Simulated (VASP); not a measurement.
Set up this calculation in VASP 6.6.1, as the native input.

```yaml
Task: single point
Functional: r2SCAN
Potentials_or_basis: VASP PAW PBE potentials, release 64 (Hf_pv, S)
Cutoff: 520 eV
k_mesh: 16 × 16 × 4
Occupations: gaussian, width 0.15 eV
Spin: no spin polarisation
Dipole_correction: no
Further_INCAR_settings: ALGO = Normal; EDIFF = 1e-06; NBANDS = 35
```

Crystal: Hf2S.

```
Hf S
1.0
    -3.38143    0.00000    0.00000
    -1.69071   -2.92840    0.00000
     0.00000    0.00000   11.59095
Hf S
4 2
Cartesian
  -3.3814 -1.9523 10.5637
  -1.6907 -0.9761 4.6932
  -3.3814 -1.9523 7.0477
  -1.6907 -0.9761 1.1773
  -5.0721 -2.9284 8.8057
  0.0000 0.0000 2.9352
```

This cell differs from its parent crystal: the distance across one plane changed.

These files were run (other wordings do the same):

POSCAR

```
Hf2S
1.0
   -3.3814293755      0.0000000000      0.0000000000
   -1.6907146878     -2.9284037403      0.0000000000
    0.0000000000      0.0000000000     11.5909506909
Hf S
4 2
Direct
    0.6666666667      0.6666666667      0.9113746757
    0.3333333333      0.3333333333      0.4049041107
    0.6666666667      0.6666666667      0.6080370193
    0.3333333333      0.3333333333      0.1015664543
    1.0000000000      1.0000000000      0.7597058475
    0.0000000000      0.0000000000      0.2532352825
```

INCAR.step1

```
SYSTEM = Hf2S
ALGO = Normal
EDIFF = 1E-4
ENCUT = 520
GGA = PE
ISMEAR = 0
LASPH = .True.
LCHARG = .False.
LREAL = .False.
LWAVE = .True.
NBANDS = 35
NELM = 80
PREC = Accurate
SIGMA = 0.15
```

INCAR.step2

```
SYSTEM = Hf2S
ALGO = Normal
EDIFF = 1E-6
ENCUT = 520
ISIF = 2
ISMEAR = 0
ISTART = 1
LASPH = .True.
LCHARG = .True.
LELF = .True.
LMIXTAU = .True.
LREAL = .False.
LVHAR = .True.
LWAVE = .False.
METAGGA = R2SCAN
NBANDS = 35
NELM = 80
PREC = Accurate
SIGMA = 0.15
```

KPOINTS

```
k-points
0
Gamma
  16 16 4
  0 0 0
```

Potentials or basis: VASP PAW PBE potentials, release 64 (Hf_pv, S).

Run with:

```bash
$ cat potpaw_PBE.64/Hf_pv/POTCAR potpaw_PBE.64/S/POTCAR > POTCAR
$ cp INCAR.step1 INCAR
$ mpirun -np 1 vasp_std > vasp.out
$ cp INCAR.step2 INCAR
$ mpirun -np 1 vasp_std > vasp.out
```

Results of the run:

```yaml
Pressure: 1.5 GPa
Largest_force: 1.114 eV/Å
Band_gap_on_the_k_mesh: zero (bands 26 and 27 overlap by 0.68 eV)
```

Caveat: the cell differs from its parent crystal (the distance across one plane changed); the PAW data sets were made with another functional, which shifts forces and pressure a little; spin-orbit coupling is left out, which moves the levels of the heavy elements.

Wall time 46 min on 1 thread of Intel Xeon 8259CL (shared host), peak memory 0.48 GiB.
